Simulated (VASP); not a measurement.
# RePd2 (P4_2/mnm) in VASP: a series of runs

Runs on RePd2. Level: PBE. Tasks: single point, relaxation of cell and atoms.

All numbers are computed with VASP 6.6.1; they aren't measurements. Logs are shortened: lines on timing, memory, paths and dates and some standing lists are left out, and cuts for length are marked.

## 1. The cell of the first run

It takes space group P4_2/mnm (No. 136, tetragonal). Conventional cell: a = 5.210 Å, b = 5.210 Å, c = 3.356 Å, α = 90.00°, β = 90.00°, γ = 90.00°. Within 2.9 Å of Re (site symmetry mmm) lie 6 Pd at 2.20 to 2.25 Å. Within 2.9 Å of Pd (site symmetry m2m) lie 3 Re at 2.20 to 2.25 Å and 1 Pd at 2.86 Å.

## 2. Single point, PBE

INCAR

```
SYSTEM = RePd2
  PREC = Accurate
  ENCUT = 520
  EDIFF = 1E-7
  ISMEAR = 0
  SIGMA = 0.1
  LREAL = .FALSE.
  LASPH = .TRUE.
  NELM = 80
  ALGO = Normal
  ISIF = 2
  LWAVE = .FALSE.
  LCHARG = .FALSE.
  GGA = PE
  NBANDS = 36
```

KPOINTS

```
regular mesh
0
G
  4 4 6
  0 0 0
```

POSCAR

```
RePd2
1.0
    5.2103878358      0.0000000000      0.0000000000
    0.0000000000      5.2103878358      0.0000000000
    0.0000000000      0.0000000000      3.3560160222
Re Pd
2 4
Direct
    0.0000000000      0.0000000000      0.0000000000
    0.5000000000      0.5000000000      0.5000000000
    0.3060000000      0.3060000000      0.0000000000
    0.1940000000      0.8060000000      0.5000000000
    0.6940000000      0.6940000000      0.0000000000
    0.8060000000      0.1940000000      0.5000000000
```

Potentials or basis: VASP PAW PBE potentials, release 64 (Re, Pd).

The run is started by

```console
$ cat potpaw_PBE.64/Re/POTCAR potpaw_PBE.64/Pd/POTCAR > POTCAR
$ mpirun -np 1 vasp_std > vasp.out
```

OUTCAR:

```text
SYSTEM = RePd2
   PREC = Accurate
   ENCUT = 520
   EDIFF = 1E-7
   ISMEAR = 0
   LREAL = .FALSE.
   LASPH = .TRUE.
   NELM = 80
   ISIF = 2
   GGA = PE

 ion  position               nearest neighbor table
   1  0.000  0.000  0.000-   4 2.20   6 2.20   4 2.20   6 2.20   5 2.25   3 2.25
   2  0.500  0.500  0.500-   3 2.20   5 2.20   3 2.20   5 2.20   4 2.25   6 2.25
   3  0.306  0.306  0.000-   2 2.20   2 2.20   1 2.25   5 2.86   6 3.15   4 3.15   4 3.15   6 3.15
                             4 3.15   4 3.15   6 3.15   6 3.15
   4  0.194  0.806  0.500-   1 2.20   1 2.20   2 2.25   6 2.86   3 3.15   5 3.15   3 3.15   5 3.15
                             3 3.15   3 3.15   5 3.15   5 3.15
   5  0.694  0.694  0.000-   2 2.20   2 2.20   1 2.25   3 2.86   6 3.15   4 3.15   4 3.15   6 3.15
                             6 3.15   6 3.15   4 3.15   4 3.15
   6  0.806  0.194  0.500-   1 2.20   1 2.20   2 2.25   4 2.86   5 3.15   3 3.15   3 3.15   5 3.15
                             5 3.15   5 3.15   3 3.15   3 3.15

  LATTYP: Found a simple tetragonal cell.
 ALAT       =     5.2103878358
 C/A-ratio  =     0.6441010013

  Lattice vectors:

 A1 = (   5.2103878358,   0.0000000000,   0.0000000000)
 A2 = (   0.0000000000,   5.2103878358,   0.0000000000)
 A3 = (   0.0000000000,   0.0000000000,   3.3560160222)

Analysis of symmetry for initial positions (statically):
=====================================================================
 Subroutine PRICEL returns:
 Original cell was already a primitive cell.

 Routine SETGRP: Setting up the symmetry group for a
 simple tetragonal supercell.

 Subroutine GETGRP returns: Found 16 space group operations
 (whereof  8 operations were pure point group operations)
 out of a pool of 16 trial point group operations.

The static configuration has the point symmetry D_2h.
 The point group associated with its full space group is D_4h.

Analysis of symmetry for dynamics (positions and initial velocities):
=====================================================================
 Subroutine PRICEL returns:
 Original cell was already a primitive cell.

 Routine SETGRP: Setting up the symmetry group for a
 simple tetragonal supercell.

 Subroutine GETGRP returns: Found 16 space group operations
 (whereof  8 operations were pure point group operations)
 out of a pool of 16 trial point group operations.

The dynamic configuration has the point symmetry D_2h.
 The point group associated with its full space group is D_4h.

 Subroutine INISYM returns: Found 16 space group operations
 (whereof  8 operations are pure point group operations),
 and found     1 'primitive' translations

----------------------------------------------------------------------------------------

                                     Primitive cell

  volume of cell :      91.1096

  direct lattice vectors                    reciprocal lattice vectors
     5.210387836  0.000000000  0.000000000     0.191924293  0.000000000  0.000000000
     0.000000000  5.210387836  0.000000000     0.000000000  0.191924293  0.000000000
     0.000000000  0.000000000  3.356016022     0.000000000  0.000000000  0.297972356

  length of vectors
     5.210387836  5.210387836  3.356016022     0.191924293  0.191924293  0.297972356

  position of ions in fractional coordinates (direct lattice)
     0.000000000  0.000000000  0.000000000
     0.500000000  0.500000000  0.500000000
     0.306000000  0.306000000  0.000000000
     0.194000000  0.806000000  0.500000000
     0.694000000  0.694000000  0.000000000
     0.806000000  0.194000000  0.500000000

  ion indices of the primitive-cell ions
   primitive index   ion index
                 1           1
                 2           2
                 3           3
                 4           4
                 5           5
                 6           6

----------------------------------------------------------------------------------------

 KPOINTS: regular mesh

Automatic generation of k-mesh.
 Grid dimensions read from file:
 generate k-points for:    4    4    6

 Generating k-lattice:

  Cartesian coordinates                     Fractional coordinates (reciprocal lattice)
     0.047981073  0.000000000  0.000000000     0.250000000  0.000000000  0.000000000
     0.000000000  0.047981073  0.000000000     0.000000000  0.250000000  0.000000000
     0.000000000  0.000000000  0.049662059     0.000000000  0.000000000  0.166666667

  Length of vectors
     0.047981073  0.047981073  0.049662059

  Shift w.r.t. Gamma in fractional coordinates (k-lattice)
     0.000000000  0.000000000  0.000000000

 Subroutine IBZKPT returns following result:
 ===========================================

 Found     24 irreducible k-points:

 Following reciprocal coordinates:
            Coordinates               Weight
  0.000000  0.000000  0.000000      1.000000
  0.250000  0.000000  0.000000      4.000000
  0.500000  0.000000  0.000000      2.000000
  0.250000  0.250000  0.000000      4.000000
  0.500000  0.250000  0.000000      4.000000
  0.500000  0.500000  0.000000      1.000000
[... 16 lines left out ...]
  0.500000  0.250000  0.500000      4.000000
  0.500000  0.500000  0.500000      1.000000
   k-points           NKPTS =     24   k-points in BZ     NKDIM =     24   number of bands    NBANDS=     36
   number of dos      NEDOS =    301   number of ions     NIONS =      6
   total plane-waves  NPLWV =  44800
   dimension x,y,z NGX =    40 NGY =   40 NGZ =   28
   dimension x,y,z NGXF=    80 NGYF=   80 NGZF=   56
   ions per type =               2   4
   NGX,Y,Z   is equivalent  to a cutoff of  12.76, 12.76, 13.87 a.u.
   NGXF,Y,Z  is equivalent  to a cutoff of  25.53, 25.53, 27.74 a.u.
 SYSTEM =  RePd2
   PREC   = accura    normal or accurate (medium, high low for compatibility)
   ISTART =      0    job   : 0-new  1-cont  2-samecut
   ICHARG =      2    charge: 1-file 2-atom 10-const
   ISPIN  =      1    spin polarized calculation?
   LNONCOLLINEAR =      F non collinear calculations
   LSORBIT =      F    spin-orbit coupling
   LASPH  =      T    aspherical Exc in radial PAW
   ENCUT  =  520.0 eV  38.22 Ry    6.18 a.u.   9.69  9.69  6.24*2*pi/ulx,y,z
   NELM   =     80;   NELMIN=  2; NELMDL= -5     # of ELM steps
   EDIFF  = 0.1E-06   stopping-criterion for ELM
   LREAL  =      F    real-space projection
   EDIFFG = 0.1E-05   stopping-criterion for IOM
   NSW    =      0    number of steps for IOM
   IBRION =     -1    ionic relax: 0-MD 1-quasi-New 2-CG
   NFREE  =      0    steps in history (QN), initial steepest desc. (CG)
   ISIF   =      2    stress and relaxation
   ISYM   =      2    0-nonsym 1-usesym 2-fastsym
   POTIM  = 0.5000    time-step for ionic-motion
   TEBEG  =    0.0;   TEEND  =   0.0 temperature during run
   PSTRESS=    0.0 pullay stress
   NELECT =      54.0000    total number of electrons
   NUPDOWN=      -1.0000    fix difference up-down
   EMIN   =  10.00;   EMAX   =-10.00  energy-range for DOS
   EFERMI =   0.00;   METHOD = LEGACY
   ISMEAR =     0;   SIGMA  =   0.10  broadening in eV -4-tet -1-fermi 0-gaus
   EFERMI_NEDOS =   21; number of points for ismear=-14 and -15
   IALGO  =     38    algorithm
   IMIX   =      4    mixing-type and parameters
     AMIX     =   0.40;   BMIX     =  1.00
     AMIX_MAG =   1.60;   BMIX_MAG =  1.00
  volume/ion in A,a.u.               =      15.18       102.47
  Fermi-wavevector in a.u.,A,eV,Ry     =   1.375154  2.598664 25.729282  1.891049
  Thomas-Fermi vector in A             =   2.500516
   LORBIT       =      0    0 simple, 1 ext, 2 COOP (PROOUT), +10 PAW based schemes
   GGA     = PE    functional components
   LHFCALC =     F    Hartree Fock is set to
   AEXX    =    0.0000 exact exchange contribution
   IVDW    =     0    specifies the selected vdW correction
   LEPSILON=     F    determine dielectric tensor
   LRPA    =     F    only Hartree local field effects (RPA)
 non-spin polarized calculation
 Gauss-broadening in eV      SIGMA  =   0.10
  energy-cutoff  :      520.00
  volume of cell :       91.11
 maximum number of plane-waves:      2512
 NGX is ok and might be reduce to    40

 number of electron      53.9999979 magnetization

 Free energy of the ion-electron system (eV)
  ---------------------------------------------------
  ext. energy  EPLUGINS =         0.00000000
  ---------------------------------------------------
  free energy    TOTEN  =       -30.10959551 eV

  energy without entropy =      -30.08073972  energy(sigma->0) =      -30.09516762

 E-fermi :   9.9051     XC(G=0): -12.8605

 val. band max:        9.8821374199   @ k =   0.2500   0.0000   0.3333
 cond. band min:       9.9072303631   @ k =   0.0000   0.0000   0.0000
 fundamental gap:      0.0250929432
 Fermi energy:         9.9051020167

 k-point     1 :       0.0000    0.0000    0.0000
  band No.  band energies     occupation
      1       0.6258      2.00000
      2       0.9753      2.00000
      3       2.0790      2.00000
      4       2.1760      2.00000
      5       2.1760      2.00000
      6       2.8506      2.00000
[... 28 lines left out ...]
     35      13.8971      0.00000
     36      14.6043      0.00000

 k-point     2 :       0.2500    0.0000    0.0000
  band No.  band energies     occupation
      1       1.0097      2.00000
      2       1.2313      2.00000
      3       2.1771      2.00000
      4       2.3274      2.00000
      5       2.3649      2.00000
      6       2.8195      2.00000
[... 28 lines left out ...]
     35      14.6560      0.00000
     36      14.7904      0.00000

 k-point     3 :       0.5000    0.0000    0.0000
  band No.  band energies     occupation
      1       1.6116      2.00000
      2       1.6116      2.00000
      3       2.5266      2.00000
      4       2.5266      2.00000
      5       2.6053      2.00000
      6       2.6053      2.00000
[... 28 lines left out ...]
     35      14.8304      0.00000
     36      14.8304      0.00000
[... 742 lines left out ...]
 k-point    23 :       0.5000    0.2500    0.5000
  band No.  band energies     occupation
      1       2.0450      2.00000
      2       2.0450      2.00000
      3       2.9127      2.00000
      4       2.9127      2.00000
      5       3.1520      2.00000
      6       3.1520      2.00000
[... 28 lines left out ...]
     35      13.8250      0.00000
     36      13.8251      0.00000

 k-point    24 :       0.5000    0.5000    0.5000
  band No.  band energies     occupation
      1       2.4328      2.00000
      2       2.4328      2.00000
      3       2.6015      2.00000
      4       2.6015      2.00000
      5       2.9678      2.00000
      6       2.9678      2.00000
[... 28 lines left out ...]
     35      13.4808      0.00000
     36      13.4808      0.00000

------------------------ aborting loop because EDIFF is reached ----------------------------------------

  FORCE on cell =-STRESS in cart. coord.  units (eV):
  Direction    XX          YY          ZZ          XY          YZ          ZX
  --------------------------------------------------------------------------------------
  -------------------------------------------------------------------------------------
  Total       45.7620256     45.7620256     65.3238759     -0.0000000      0.0000000      0.0000000
  in kB      804.7327828    804.7327828   1148.7311534     -0.0000000      0.0000000      0.0000000
  external PRESSURE =     919.3989063 kB  Pullay stress =       0.0000000 kB

 VOLUME and BASIS-vectors are now :
 -----------------------------------------------------------------------------
  energy-cutoff  :      520.00
  volume of cell :       91.11
      direct lattice vectors                 reciprocal lattice vectors
     5.210387836  0.000000000  0.000000000     0.191924293  0.000000000  0.000000000
     0.000000000  5.210387836  0.000000000     0.000000000  0.191924293  0.000000000
     0.000000000  0.000000000  3.356016022     0.000000000  0.000000000  0.297972356

 POSITION                                       TOTAL-FORCE (eV/Angst)
 -----------------------------------------------------------------------------------
      0.00000      0.00000      0.00000         0.000000      0.000000      0.000000
      2.60519      2.60519      1.67801         0.000000      0.000000      0.000000
      1.59438      1.59438      0.00000        -2.956570     -2.956570      0.000000
      1.01082      4.19957      1.67801         2.956570     -2.956570      0.000000
      3.61601      3.61601      0.00000         2.956570      2.956570      0.000000
      4.19957      1.01082      1.67801        -2.956570      2.956570      0.000000
 -----------------------------------------------------------------------------------
    total drift:                                0.000000      0.000000     -0.000000

  FREE ENERGIE OF THE ION-ELECTRON SYSTEM (eV)
  ---------------------------------------------------
  free  energy   TOTEN  =       -30.1095955132 eV

  energy  without entropy=      -30.0807397221  energy(sigma->0) =      -30.09516762
```

It took 92 s on 1 thread of Intel Xeon Platinum 8259CL at 2.50GHz (Skylake/Cascade Lake), shared host; peak memory 0.23 GiB.

What came out:

| Property | Result |
| --- | --- |
| Free energy | -30.1096 eV |
| Pressure | 91.9 GPa |
| Largest force | 4.181 eV/Å |
| Band gap on the k mesh | zero (bands 27 and 28 overlap by 1.38 eV) |

Forces in eV/Å, atoms in the order of the input:
```
Re   0.000  0.000  0.000
Re   0.000  0.000  0.000
Pd  -2.957 -2.957  0.000
Pd   2.957 -2.957  0.000
Pd   2.957  2.957  0.000
Pd  -2.957  2.957  0.000
```

Levels at points of the mesh, in eV from the Fermi level:
```csv
k point,band 23,band 24,band 25,band 26,band 27,band 28,band 29,band 30,band 31,band 32
"(0.00, 0.00, 0.00)",-2.61,-2.34,-0.56,-0.56,0.00,1.01,1.01,1.09,3.01,3.53
"(0.50, 0.00, 0.00)",-1.44,-1.44,-0.18,-0.18,0.61,0.61,0.71,0.71,1.96,1.96
"(0.50, 0.50, 0.00)",-2.79,-2.79,-1.38,-1.38,-0.07,-0.07,0.02,0.02,3.26,3.26
"(0.00, 0.00, 0.50)",-1.26,-1.26,-1.17,-1.17,-0.09,-0.09,0.29,0.29,1.17,1.17
"(0.50, 0.00, 0.50)",-1.78,-1.78,-0.93,-0.93,-0.43,-0.43,0.89,0.89,1.53,1.53
"(0.50, 0.50, 0.50)",-1.53,-1.53,-1.27,-1.27,-0.72,-0.72,0.25,0.25,0.82,0.82
```

Caveat: the stress differs along the axes, from 80 to 115 GPa; spin-orbit coupling is left out, which moves the levels of the heavy elements; forces of over 1 eV/Å act on the atoms, so gaps and moduli don't describe the material at rest.

## 3. Single point, PBE

This run uses another cell than the first one, of 20.68 Å³/atom.

INCAR

```
PREC     = Accurate       # precision mode
ENCUT    = 520            # plane-wave cutoff, eV
EDIFF    = 1E-6           # SCF threshold, eV
ISMEAR   = 0              # smearing method
SIGMA    = 0.1            # smearing width, eV
LREAL    = F              # projectors in reciprocal space
LASPH    = T              # aspherical terms in the spheres
NELM     = 100            # most SCF steps
ALGO     = Fast           # electronic algorithm
ISIF     = 2              # what is computed and relaxed
LWAVE    = F              # write WAVECAR
LCHARG   = T              # write CHGCAR
GGA      = PE             # functional
LELF     = T              # ELF
LVHAR    = T            
NBANDS   = 36             # bands
```

KPOINTS

```
regular mesh
0
Gamma
  4 4 6
```

POSCAR

```
RePd2
1.0
    5.5094970875      0.0000000000      0.0000000000
    0.0000000000      5.5094970875      0.0000000000
    0.0000000000      0.0000000000      4.0868179753
Re Pd
2 4
Direct
    0.0000000000      0.0000000000      0.0000000000
    0.5000000000      0.5000000000      0.5000000000
    0.3086339237      0.3086339237      0.0000000000
    0.1913660763      0.8086339237      0.5000000000
    0.6913660763      0.6913660763      0.0000000000
    0.8086339237      0.1913660763      0.5000000000
```

Potentials or basis: VASP PAW PBE potentials, release 64 (Re, Pd).

The run is started by

```console
$ cat potpaw_PBE.64/Re/POTCAR potpaw_PBE.64/Pd/POTCAR > POTCAR
$ mpirun -np 1 vasp_std > vasp.out
```

Wall time 2.3 min (1 thread of Intel Xeon Platinum 8259CL at 2.50GHz (Skylake/Cascade Lake), shared host); peak memory 0.27 GiB.

Results (log left out):

```
Free energy            : -37.8163 eV
Pressure               : -0.8 GPa
Largest force          : 0.009 eV/Å
Band gap on the k mesh : zero (bands 27 and 28 overlap by 0.74 eV)
```

Forces in eV/Å, atoms in the order of the input:
```
Re   0.000  0.000  0.000
Re   0.000  0.000  0.000
Pd  -0.007 -0.007  0.000
Pd   0.007 -0.007  0.000
Pd   0.007  0.007  0.000
Pd  -0.007  0.007  0.000
```

Stress tensor (GPa, compression positive):
```
-0.72  0.00  0.00
 0.00 -0.72  0.00
 0.00  0.00 -0.82
```

Levels at points of the mesh, in eV from the Fermi level:
```tsv
k point	band 24	band 25	band 26	band 27	band 28	band 29	band 30	band 31
(0.00, 0.00, 0.00)	-0.97	-0.61	-0.61	-0.02	0.85	1.34	1.34	1.64
(0.50, 0.00, 0.00)	-0.77	0.07	0.07	0.27	0.27	0.41	0.41	0.74
(0.50, 0.50, 0.00)	-1.66	-0.83	-0.83	-0.15	-0.15	0.37	0.37	1.71
(0.00, 0.00, 0.50)	-0.38	-0.34	-0.34	0.35	0.35	0.39	0.39	0.74
(0.50, 0.00, 0.50)	-1.00	-0.54	-0.54	-0.40	-0.40	0.92	0.92	1.35
(0.50, 0.50, 0.50)	-0.75	-0.48	-0.48	-0.27	-0.27	0.21	0.21	0.71
```

Caveat: spin-orbit coupling is left out, which moves the levels of the heavy elements.

[end of part 1 of 2]

The gap in the log of VASP goes by the Fermi energy; the results here count the filled bands.